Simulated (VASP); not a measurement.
## Al4FeCo3: relaxation of cell and atoms with PBE

Crystal: Al4FeCo3.

```xyz
8
Lattice="-2.8540 2.8540 2.8540 2.8540 -2.8540 2.8540 2.8540 2.8540 -2.8540" Properties=species:S:1:pos:R:3 pbc="T T T"
Al    1.4270   -1.4270    1.4270
Al    1.4270    1.4270    1.4270
Al    1.4270    1.4270   -1.4270
Al   -1.4270    1.4270    1.4270
Fe    0.0000    0.0000    0.0000
Co    0.0000    2.8540    0.0000
Co    0.0000    0.0000    2.8540
Co    2.8540    0.0000    0.0000
```

```json
{"Program": "VASP 6.6.1", "Task": "relaxation of cell and atoms", "Functional": "PBE", "Potentials or basis": "VASP PAW PBE potentials, release 64 (Al, Fe, Co)", "Cutoff": "600 eV", "k mesh": "10 × 10 × 10", "Occupations": "gaussian, width 0.1 eV", "Spin": "no spin polarisation", "Dipole correction": "no", "Further INCAR settings": "ALGO = Fast; EDIFF = 1e-06; IBRION = 2; EDIFFG = -0.01; NSW = 100; ISIF = 3"}
```

```
Pressure after relaxing : 0.0 GPa
Band gap on the k mesh  : zero (an odd number of electrons rules out a gap without spin polarisation)
```

Final structure:
```
Al Fe Co
1.0
    -2.85397    2.85397    2.85397
     2.85397   -2.85397    2.85397
     2.85397    2.85397   -2.85397
Al Fe Co
4 1 3
Cartesian
  1.4270 -1.4270 1.4270
  1.4270 1.4270 1.4270
  1.4270 1.4270 -1.4270
  -1.4270 1.4270 1.4270
  0.0000 0.0000 0.0000
  0.0000 2.8540 0.0000
  0.0000 0.0000 2.8540
  2.8540 0.0000 0.0000
```

Levels at points of the mesh, in eV from the Fermi level:
```
           k point  band 20  band 21  band 22  band 23  band 24  band 25  band 26  band 27  band 28
(0.00, 0.00, 0.00)    -1.00    -1.00    -0.29    -0.29    -0.29     0.04     0.36     0.36     2.96
(0.50, 0.00, 0.00)    -0.87    -0.68    -0.65    -0.30     0.02     0.54     0.99     2.05     2.24
(0.50, 0.50, 0.50)    -0.20    -0.20     0.19     0.19     0.52     0.90     0.91     2.79     2.79
```

Run time: 3.3 min on 1 thread of AMD EPYC 7R13 Processor (Zen 3), on a shared host, peak memory 0.31 GiB.

Caveat: the relaxation stopped at its first step, so nothing moved; the run has no spin polarisation. Spin polarisation is off, so any magnetic state and its effect on volume and gap are missing.
